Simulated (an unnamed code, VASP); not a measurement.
Two plane-wave programs on SnO2

File INCAR:

```
PREC     = Accurate       # precision mode
ENCUT    = 520            # plane-wave cutoff, eV
EDIFF    = 1E-6           # SCF threshold, eV
ISMEAR   = 0              # smearing method
SIGMA    = 0.05           # smearing width, eV
LREAL    = False          # projectors in reciprocal space
LASPH    = True           # aspherical terms in the spheres
NELM     = 80             # most SCF steps
ALGO     = Normal         # electronic algorithm
ISIF     = 2              # what is computed and relaxed
LWAVE    = False          # write WAVECAR
LCHARG   = True           # write CHGCAR
GGA      = PE             # functional
LELF     = True           # ELF
LVHAR    = True         
NBANDS   = 35             # bands
```

KPOINTS

```
Automatic mesh
0
Gamma
  6 6 8
```

Contents of POSCAR:

```
SnO2
1.0
    4.7774634334      0.0000000000      0.0000000000
    0.0000000000      4.7774769549      0.0000000000
    0.0000000000      0.0000000000      3.3064824423
Sn O
2 4
Direct
    0.5000000000      0.5000000000      0.5000000000
    0.0000000000      0.0000000000      0.0000000000
    0.2772793161      0.2773372085      0.0000000000
    0.7772793161      0.2226627915      0.5000000000
    0.2227206839      0.7773372085      0.5000000000
    0.7227206839      0.7226627915      0.0000000000
```

Input for the unnamed code:

```yaml
crystal:
  lattice:
    - [4.7774634334, 0.0, 0.0]
    - [0.0, 4.7774769549, 0.0]
    - [0.0, 0.0, 3.3064824423]
  atoms:
    - { symbol: Sn, position: [0.5, 0.5, 0.5] }
    - { symbol: Sn, position: [0.0, 0.0, 0.0] }
    - { symbol: O, position: [0.2772793161, 0.2773372085, 0.0] }
    - { symbol: O, position: [0.7772793161, 0.2226627915, 0.5] }
    - { symbol: O, position: [0.2227206839, 0.7773372085, 0.5] }
    - { symbol: O, position: [0.7227206839, 0.7226627915, 0.0] }
basis:
  ecutwfc: 520.0
kpoints:
  mp_grid: { grid: [6, 6, 8] }
hamiltonian:
  xc: pbe
  pseudopotentials: { kind: paw, paw: { folder: soft_1 } }
scf:
  occupations: { method: gaussian, width: 0.05 }
output:
  forces: true
  stress: true
  eigenvalues: true
```

Alike in both runs: task single point; functional PBE; k mesh 6 × 6 × 8; occupations gaussian, width 0.05 eV; no spin polarisation.

|  | VASP | unnamed code |
| --- | --- | --- |
| version | VASP 6.6.1 | unnamed code |
| potentials or method | VASP PAW PBE potentials, release 64 (Sn_d, O) | scalar-relativistic, plane waves, PAW |
| plane-wave cutoff (eV) | 520 | 520 |
| valence electrons in the cell | 52 | 52 |

```tsv
	VASP	unnamed code	unnamed code less VASP
gap on the k mesh at the Fermi level (eV)	0.32	0.33	+0.014
least direct gap on the mesh (eV)	0.32	0.33	+0.014
pressure (GPa)	7.2	6.8	-0.39
traceless stress, the component that is largest in VASP (GPa)	-10.34	-10.14	+0.205
rms of the force components (eV/Å)	1.883	1.862	-0.0206
```

Atom by atom the forces differ by 0.021 eV/Å (rms over components).

How long it took:

- unnamed code: 2.6 s of wall time on 2 threads of an AMD EPYC 9R45 (Zen 5), started by `dft run input.yaml --threads 2 --pin off --max-ram 4096MiB --backend cpu --events-out ev --progress --plain --runs-dir out`.

Each time is that of a single run on a host shared with other jobs, which can slow it. A run may also have computed things that aren't shown. The unnamed code was a development build.
